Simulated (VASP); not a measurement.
Wanted: the native input for a VASP 6.6.1 run.

* Task: single point
* Functional: PBE
* Potentials or basis: VASP PAW PBE potentials, release 64 (Cu)
* Cutoff: 600 eV
* k mesh: 14 × 14 × 13
* Occupations: fermi-dirac, width 0.05 eV
* Spin: collinear spin
* Starting moments: [1.2, 1.2] μB
* Fixed moment: 2.4 μB
* Dipole correction: no
* Further INCAR settings: ALGO = Normal; EDIFF = 1e-06; NBANDS = 22

The structure of Cu lies in POSCAR:

```
Cu
1.0
    1.2184636900     -3.9763780104      0.0000000000
    1.2184636900      3.9763780104      0.0000000000
    0.0000000000      0.0000000000      2.4754955235
Cu
2
Direct
    0.1338666500      0.8661333500      0.2500000000
    0.8661333500      0.1338666500      0.7500000000
```

The input as run:

INCAR

```
PREC = Accurate
ENCUT = 600
EDIFF = 1E-6
ISMEAR = -1
SIGMA = 0.05
LREAL = False
LASPH = True
NELM = 200
ALGO = Normal
ISIF = 2
LWAVE = False
LCHARG = True
ISPIN = 2
MAGMOM = 1.2 1.2
LORBIT = 11
NUPDOWN = 2.4
LMAXMIX = 4
GGA = PE
LELF = True
LVHAR = True
NBANDS = 22
GGA_COMPAT = False
```

KPOINTS

```
Automatic mesh
0
Gamma
  14 14 13
```

Potentials or basis: VASP PAW PBE potentials, release 64 (Cu).

The run is started by

```console
$ cat potpaw_PBE.64/Cu/POTCAR > POTCAR
$ mpirun -np 1 vasp_std > vasp.out
```

It gave:

```json
{
 "Pressure": "25.5 GPa",
 "Largest force": "0.003 eV/Å",
 "Net moment": "2.40 μB per cell",
 "Site moments": "Cu +0.95 μB",
 "Valence electrons inside the program's atomic spheres": "Cu 9.98"
}
```

Caveat: the stress differs along the axes, from 19 to 33 GPa; the total moment is fixed, so each spin has its own Fermi level and the state may be an excited one.

It took 15 min on 1 thread of Intel Xeon 8259CL (shared host), peak memory 0.46 GiB.
